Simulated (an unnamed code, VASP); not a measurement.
# Ba2CuSO2: VASP beside the unnamed code

The input INCAR:

```
PREC = Accurate ; ENCUT = 820
EDIFF = 1E-6 ; ISMEAR = -1
SIGMA = 0.1 ; LREAL = F
LASPH = T ; NELM = 120
ALGO = Normal ; ISIF = 2
LWAVE = F ; LCHARG = F
GGA = PS ; IVDW = 12
NBANDS = 38 ; GGA_COMPAT = F
```

Contents of KPOINTS:

```
regular mesh
0
Gamma
  6 6 3
```

The input POSCAR:

```
Ba2CuSO2
1.0
    3.8285112072      0.0000000000      0.0000000000
    0.0000000000      3.8285112072      0.0000000000
    0.0000000000      0.0000000000      7.0913847592
Ba Cu S O
2 1 1 2
Direct
    0.5000000000      0.5000000000      0.7574590000
    0.5000000000      0.5000000000      0.2425410000
    0.0000000000      0.0000000000      0.5000000000
    0.0000000000      0.0000000000      0.0000000000
    0.0000000000      0.5000000000      0.5000000000
    0.5000000000      0.0000000000      0.5000000000
```

Input for the unnamed code:

```yaml
crystal:
  lattice:
    - [3.8285112072041905, 0.0, 0.0]
    - [0.0, 3.8285112072041905, 0.0]
    - [0.0, 0.0, 7.091384759158434]
  atoms:
    - { symbol: Ba, position: [0.5, 0.5, 0.757459] }
    - { symbol: Ba, position: [0.5, 0.5, 0.242541] }
    - { symbol: Cu, position: [0.0, 0.0, 0.5] }
    - { symbol: S, position: [0.0, 0.0, 0.0] }
    - { symbol: O, position: [0.0, 0.5, 0.5] }
    - { symbol: O, position: [0.5, 0.0, 0.5] }
basis:
  ecutwfc: 557.833418042754
kpoints:
  mp_grid:
    grid: [6, 6, 3]
hamiltonian:
  xc: pbesol
  dispersion: d3bj
scf:
  occupations:
    method: fermi_dirac
    width: 0.1
output:
  stress: true
```

Alike in both runs: task single point; functional PBEsol; dispersion D3(BJ); k mesh 6 × 6 × 3; occupations fermi-dirac, width 0.1 eV; no spin polarisation.

|  | VASP | unnamed code |
| --- | --- | --- |
| version | VASP 6.6.1 | unnamed code |
| potentials or method | VASP PAW PBE potentials, release 64 (Ba_sv, Cu_sv_GW, S, O), cutoff 820 eV | plane waves, PAW |
| valence electrons in the cell | 57 | 57 |

The unnamed code gave:

| Quantity | Value |
| --- | --- |
| pressure (GPa) | 4.2 |
| traceless stress, the component that is largest in VASP (GPa) | -1.78 |

**Question.** What did VASP give for the same quantities?

**Answer.** Pressure (GPa): 6.1; traceless stress, the component that is largest in VASP (GPa): -1.36.

VASP's potentials were made for PBE, not for PBEsol.

Neither program's run includes spin-orbit coupling.
